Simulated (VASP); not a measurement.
Set up this calculation in VASP 6.6.1, as the native input.

```
Task                   : single point
Functional             : PBEsol
Potentials or basis    : VASP PAW PBE potentials, release 64 (Ir)
Cutoff                 : 500 eV
k mesh                 : 11 × 11 × 6
Occupations            : fermi-dirac, width 0.25 eV
Spin                   : no spin polarisation
Dipole correction      : no
Further INCAR settings : ALGO = Normal; EDIFF = 1e-06; NBANDS = 16
```

The structure of Ir lies in POSCAR:

```
Ir
1.0
    2.7513778900      0.0000000000      0.0000000000
   -1.3756889450      2.3827631482      0.0000000000
    0.0000000000      0.0000000000      4.4622900000
Ir
2
Direct
    0.6666666667      0.3333333333      0.7500000000
    0.3333333333      0.6666666667      0.2500000000
```

This isn't the form of Ir at room conditions, which is fcc.

The input as run:

INCAR

```
SYSTEM = Ir
PREC     = Accurate       ! precision mode
ENCUT    = 500            ! plane-wave cutoff, eV
EDIFF    = 1E-6           ! SCF threshold, eV
ISMEAR   = -1             ! smearing method
SIGMA    = 0.25           ! smearing width, eV
LREAL    = .False.        ! projectors in reciprocal space
LASPH    = .True.         ! aspherical terms in the spheres
NELM     = 120            ! most SCF steps
ALGO     = Normal         ! electronic algorithm
ISIF     = 2              ! what is computed and relaxed
LWAVE    = .False.        ! write WAVECAR
LCHARG   = .False.        ! write CHGCAR
GGA      = PS             ! functional
NBANDS   = 16             ! bands
GGA_COMPAT= .False.
```

KPOINTS

```
Automatic mesh
0
Gamma
  11 11 6
  0 0 0
```

Potentials or basis: VASP PAW PBE potentials, release 64 (Ir).

Run with:

```bash
$ cat potpaw_PBE.64/Ir/POTCAR > POTCAR
$ mpirun -np 1 vasp_std > vasp.out
```

Results of the run:

```json
{
  "Pressure": "-9.4 GPa",
  "Band gap on the k mesh": "zero (bands 9 and 10 overlap by 3.10 eV)"
}
```

Caveat: the cell stands under tension; so wide a smearing shifts energies and pressures; the PAW data sets were made with another functional, which shifts forces and pressure a little; spin-orbit coupling is left out, which moves the levels of the heavy elements.

It took 18 s on 1 thread of Intel(R) Xeon(R) Platinum 8259CL CPU @ 2.50GHz (Skylake/Cascade Lake), on a shared host, peak memory 0.15 GiB.
